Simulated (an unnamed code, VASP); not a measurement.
## Be6N: VASP beside the unnamed code

The input INCAR:

```
SYSTEM = Be6N
PREC     = Accurate       ! precision mode
ENCUT    = 600            ! plane-wave cutoff, eV
EDIFF    = 1E-6           ! SCF threshold, eV
ISMEAR   = 0              ! smearing method
SIGMA    = 0.1            ! smearing width, eV
LREAL    = .FALSE.        ! projectors in reciprocal space
LASPH    = .TRUE.         ! aspherical terms in the spheres
NELM     = 60             ! most SCF steps
ALGO     = Normal         ! electronic algorithm
ISIF     = 3              ! what is computed and relaxed
LWAVE    = .FALSE.        ! write WAVECAR
LCHARG   = .FALSE.        ! write CHGCAR
GGA      = PE             ! functional
IBRION   = 2              ! ionic algorithm
NSW      = 100            ! ionic steps
EDIFFG   = -0.01          ! ionic threshold
```

KPOINTS

```
Automatic mesh
0
G
  8 8 10
  0 0 0
```

POSCAR

```
Be6N
1.0
    4.5655607661      0.0000000000      0.0000000000
    0.0000000000      4.5655607661      0.0000000000
    0.0000000000      0.0000000000      3.9245527167
Be N
6 1
Direct
    0.1974999191      0.5000000000      0.0594998849
    0.8025000809      0.5000000000      0.0594998849
    0.5000000000      0.1974999191      0.0594998849
    0.5000000000      0.8025000809      0.0594998849
    0.5000000000      0.0000000000      0.5632965825
    0.0000000000      0.5000000000      0.5632965825
    0.0000000000      0.0000000000      0.8805648755
```

Input for the unnamed code:

```yaml
crystal:
  lattice:
    - [4.5655607661, 0.0, 0.0]
    - [0.0, 4.5655607661, 0.0]
    - [0.0, 0.0, 3.9245527167]
  atoms:
    - { symbol: Be, position: [0.1974999191, 0.5, 0.0594998849] }
    - { symbol: Be, position: [0.8025000809, 0.5, 0.0594998849] }
    - { symbol: Be, position: [0.5, 0.1974999191, 0.0594998849] }
    - { symbol: Be, position: [0.5, 0.8025000809, 0.0594998849] }
    - { symbol: Be, position: [0.5, 0.0, 0.5632965825] }
    - { symbol: Be, position: [0.0, 0.5, 0.5632965825] }
    - { symbol: "N", position: [0.0, 0.0, 0.8805648755] }
basis:
  ecutwfc: 420
kpoints:
  mp_grid: { grid: [8, 8, 10] }
hamiltonian:
  xc: pbe
scf:
  occupations: { method: gaussian, width: 0.1 }
output:
  forces: true
  stress: true
  eigenvalues: true
  write_density: true
  write_potential: true
  elf: true
  volumetric_format: npy
relax:
  adjacent_minimum: "off"
  f_tol: 0.01
  max_steps: 80
  cell: { stress_tol: 0.05 }
```

Alike in both runs: task relaxation of cell and atoms; functional PBE; k mesh 8 × 8 × 10; occupations gaussian, width 0.1 eV; no spin polarisation.

```csv
,VASP,unnamed code
version,VASP 6.6.1,unnamed code
potentials or method,"VASP PAW PBE potentials, release 64 (Be, N)","scalar-relativistic, plane waves, PAW"
plane-wave cutoff (eV),600,420
valence electrons in the cell,17,17
```

The unnamed code gave:

- gap on the k mesh at the Fermi level, each at its own relaxed structure (eV): none
- relaxed volume (Å³/atom): 11.53
- relaxed length of the cell vector where the two differ most in proportion (Å): 4.523

Question: Estimate VASP's values.

Answer: gap on the k mesh at the Fermi level, each at its own relaxed structure (eV): none; relaxed volume (Å³/atom): 11.53; relaxed length of the cell vector where the two differ most in proportion (Å): 4.522.

A gap of «none» marks a metal or a gap that the smearing closes.

Time and hardware:

- unnamed code: 81 s of wall time on 1 thread of an Intel Xeon at 2.6 GHz (Ice Lake), started by `dft run input.yaml --threads 1 --pin off --max-ram 2560MiB --backend cpu --events-out ev --progress --plain --runs-dir out`.

Each time is that of a single run on a shared host, so it is rough. The unnamed code's time covers its whole relaxation, of 9 steps. The unnamed code was a development build.
